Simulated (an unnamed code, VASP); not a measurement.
One calculation of AlN, two programs

```xyz
2
Lattice="0.0000 2.0051 2.0051 2.0051 0.0000 2.0051 2.0051 2.0051 0.0000" Properties=species:S:1:pos:R:3 pbc="T T T"
Al    2.0051    2.0051    2.0051
N     0.0000    0.0000    0.0000
```

Alike in both runs: functional LDA; k mesh 10 × 10 × 10; occupations gaussian, width 0.02 eV; no spin polarisation.

The unnamed code relaxed the structure, and its values are those at the end. VASP's run is a single point on that final structure, the one shown.

```csv
,VASP,unnamed code
version,VASP 6.6.1,unnamed code
potentials or method,"VASP PAW LDA potentials, release 64 (Al, N), cutoff 600 eV","scalar-relativistic, plane waves, PAW"
valence electrons in the cell,8,8
```

```csv
,VASP,unnamed code,unnamed code less VASP
gap on the k mesh at the Fermi level (eV),4.70,4.71,+0.012
least direct gap on the mesh (eV),6.13,6.11,-0.020
pressure (GPa),0.7,0.0,-0.68
```

LDA's correlation is that of Perdew and Zunger in VASP and of Perdew and Wang (1992) in the unnamed code.

Time and hardware:

- unnamed code: 1.3 s of wall time on 2 threads of an Intel Xeon 6975P-C (Granite Rapids), started by `dft run input.yaml --threads 2 --pin off --max-ram 6144MiB --backend cpu --events-out ev --progress --plain --runs-dir out`.

Each run was timed once on a host shared with other jobs, which can slow it. The unnamed code's time covers its whole relaxation, of 4 steps. The unnamed code was a development build. These times show the scale of the cost.
